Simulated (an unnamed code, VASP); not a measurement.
## Two plane-wave programs on W

```
W
1.0
    -1.56769    1.56769    1.56769
     1.56769   -1.56769    1.56769
     1.56769    1.56769   -1.56769
W
1
Cartesian
  0.0000 0.0000 0.0000
```

Alike in both runs: task single point; functional LDA; k mesh 14 × 14 × 14; occupations methfessel-paxton of order 1, width 0.1 eV; no spin polarisation.

```csv
,VASP,unnamed code
version,VASP 6.6.1,unnamed code
potentials or method,"VASP PAW LDA potentials, release 64 (W_sv), cutoff 520 eV","plane waves (420 eV) with PAW, scalar-relativistic"
valence electrons in the cell,14,14
```

```csv
,VASP,unnamed code,unnamed code less VASP
pressure (GPa),1.8,-0.1,-1.87
```

LDA's correlation is that of Perdew and Zunger in VASP and of Perdew and Wang (1992) in the unnamed code.

Spin-orbit coupling is off throughout.

Cost of the runs:

|  | VASP | unnamed code |
| --- | --- | --- |
| wall time | not given | 0.52 s |
| run on | 1 core | 2 threads |
| processor | AMD EPYC 9R45 (Zen 5) | Arm Neoverse V2 |
| launch command | `mpirun -np 1 vasp_std > vasp.out` | `dft run input.yaml --threads 2 --pin off --max-ram 5120MiB --backend cpu --events-out ev --progress --plain --runs-dir out` |

Each time is that of a single run on a host shared with other jobs, which can slow it. A time includes anything else that the run computed. The unnamed code was a development build. These times show the scale of the cost.
